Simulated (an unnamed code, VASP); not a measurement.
**Two plane-wave programs on NiSeO**

Contents of POSCAR:

```
NiSeO
1.0
    3.1420630988      0.0000000000      0.0000000000
   -1.5710315494      2.7211064638      0.0000000000
    0.0000000000      0.0000000000     28.9177926664
Ni O Se
1 1 1
Direct
    0.0000000000      0.0000000000      0.3173697240
    0.3333333333      0.6666666667      0.3465547862
    0.6666666667      0.3333333333      0.2697567120
```

Contents of INCAR.step1:

```
  ALGO = Normal
  DIPOL = 0.5 0.5 0.311
  EDIFF = 1E-4
  ENCUT = 520
  GGA = PE
  IDIPOL = 3
  ISMEAR = -1
  LASPH = True
  LCHARG = False
  LDIPOL = True
  LREAL = False
  LWAVE = True
  NBANDS = 18
  NELM = 80
  PREC = Accurate
  SIGMA = 0.02
```

Contents of INCAR.step2:

```
  ALGO = Normal
  DIPOL = 0.5 0.5 0.311
  EDIFF = 1E-6
  ENCUT = 520
  IDIPOL = 3
  ISIF = 2
  ISMEAR = -1
  ISTART = 1
  LASPH = True
  LCHARG = False
  LDIPOL = True
  LMIXTAU = True
  LREAL = False
  LWAVE = False
  METAGGA = R2SCAN
  NBANDS = 18
  NELM = 80
  PREC = Accurate
  SIGMA = 0.02
```

File KPOINTS:

```
k-points
0
Gamma
  12 12 1
```

Input for the unnamed code:

```yaml
crystal:
  lattice:
    - [3.1420630988, 0.0, 0.0]
    - [-1.5710315494, 2.7211064638, 0.0]
    - [0.0, 0.0, 28.9177926664]
  atoms:
    - { symbol: Ni, position: [0.0, 0.0, 0.317369724] }
    - { symbol: O, position: [0.3333333333, 0.6666666667, 0.3465547862] }
    - { symbol: Se, position: [0.6666666667, 0.3333333333, 0.269756712] }
  periodic: [true, true, false]
kpoints:
  mp_grid: { grid: [12, 12, 1] }
  band_path:
    path:
      - [0.0, 0.0, 0.0]
      - [0.5, 0.0, 0.0]
      - [0.3333333333, 0.3333333333, 0.0]
      - [0.1333333333, 0.1333333333, 0.0]
      - [0.0, 0.25, 0.0]
    npoints: 1
hamiltonian:
  xc: r2scan
scf:
  occupations: { method: fermi_dirac, width: 0.02 }
  n_extra_bands: 4
output:
  forces: true
  stress: true
  eigenvalues: true
  write_density: true
  write_potential: true
  elf: true
  volumetric_format: npy
```

Alike in both runs: task single point; functional r2SCAN; k mesh 12 × 12 × 1; occupations fermi-dirac, width 0.02 eV; no spin polarisation.

```csv
,VASP,unnamed code
version,VASP 6.6.1,unnamed code
potentials or method,"VASP PAW PBE potentials, release 64 (Ni, O, Se)","plane waves, PAW"
plane-wave cutoff (eV),520,500
valence electrons in the cell,22,40
```

```tsv
	VASP	unnamed code	unnamed code less VASP
rms of the force components (eV/Å)	0.032	0.002	-0.0300
```

VASP's potentials were made for PBE, not for r2SCAN. Atom by atom the forces differ by 0.030 eV/Å (rms over components). The functional is the same, so the differences come from potentials, cutoffs and numerics. VASP's potentials hold 22 valence electrons a cell and the unnamed code's 40, so a difference there can come from the potentials and not from the codes. The unnamed code's warnings: xc potential rough in thin density.

Run times:

|  | unnamed code | VASP |
| --- | --- | --- |
| wall time | 19 s | not given |
| run on | 4 threads | 1 core |
| processor | Arm Neoverse N1 | Intel Xeon 6975P-C (Granite Rapids) |
| launch command | `dft run input.yaml --threads 4 --pin off --max-ram 5529MiB --backend cpu --events-out ev --progress --plain --runs-dir out` | `mpirun -np 1 vasp_std > vasp.out` |

Each run was timed once on a shared host, so it is rough. A time includes anything else that the run computed. The unnamed code was a development build. These times show the scale of the cost.
